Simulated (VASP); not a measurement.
Set up this calculation in VASP 6.6.1, as the native input.

```
Task                   : single point
Functional             : PBE
Potentials or basis    : VASP PAW PBE potentials, release 64 (Si)
Cutoff                 : 400 eV
k mesh                 : 2 × 2 × 2
Occupations            : fermi-dirac, width 0.05 eV
Spin                   : no spin polarisation
Dipole correction      : no
Further INCAR settings : ALGO = Normal; EDIFF = 1e-06; NBANDS = 48
```

The structure of Si (a cell with a defect) lies in POSCAR:

```
Si
1.0
    0.0000000000      5.4300000000      5.4300000000
    5.4300000000      0.0000000000      5.4300000000
    5.4300000000      5.4300000000      0.0000000000
Si
17
Direct
   -0.0003031308     -0.0024222836     -0.0007233886
    0.1246150092      0.1275978821      0.1242424494
   -0.0051351750      0.0069031308      0.4964753223
    0.1242510129      0.1278049724      0.6186104972
   -0.0021988950      0.5069495396     -0.0025985267
    0.1206654696      0.6292139042      0.1205905157
   -0.0013462247      0.5086020258      0.4891801105
    0.1236243094      0.6345626151      0.6181646409
    0.4968675875      0.0069180479     -0.0055618785
    0.6189418969      0.1277820442      0.1239949355
    0.4968727440      0.0078062615      0.4966403315
    0.6215140884      0.1322593923      0.6210511050
    0.4892705341      0.5087204420     -0.0016416206
    0.6184816759      0.6345105893      0.1233947514
    0.4961592081      0.5057678637      0.4959453959
    0.6180839779      0.6349618785      0.6176528545
    0.8704368324      0.3787721915      0.8706121547
```

These files were run (other wordings do the same):

INCAR

```
SYSTEM = Si
ALGO = Normal
EDIFF = 1E-6
ENCUT = 400
GGA = PE
GGA_COMPAT = .FALSE.
ISIF = 2
ISMEAR = -1
LASPH = .TRUE.
LCHARG = .FALSE.
LREAL = .FALSE.
LWAVE = .FALSE.
NBANDS = 48
NELM = 120
PREC = Accurate
SIGMA = 0.05
```

KPOINTS

```
k-points
0
G
  2 2 2
  0 0 0
```

Potentials or basis: VASP PAW PBE potentials, release 64 (Si).

Launch:

```sh
$ cat potpaw_PBE.64/Si/POTCAR > POTCAR
$ mpirun -np 1 vasp_std > vasp.out
```

Results of the run:

The pressure is 5.3 GPa and the largest force is 0.035 eV/Å. The band gap on the k mesh is zero (bands 34 and 35 overlap by 0.25 eV).

Caveat: the k points lie up to 0.50 Å⁻¹ apart.

It took 3.7 min on 1 thread of Intel(R) Xeon(R) Processor (Emerald Rapids), with other jobs on the host, peak memory 0.34 GiB.
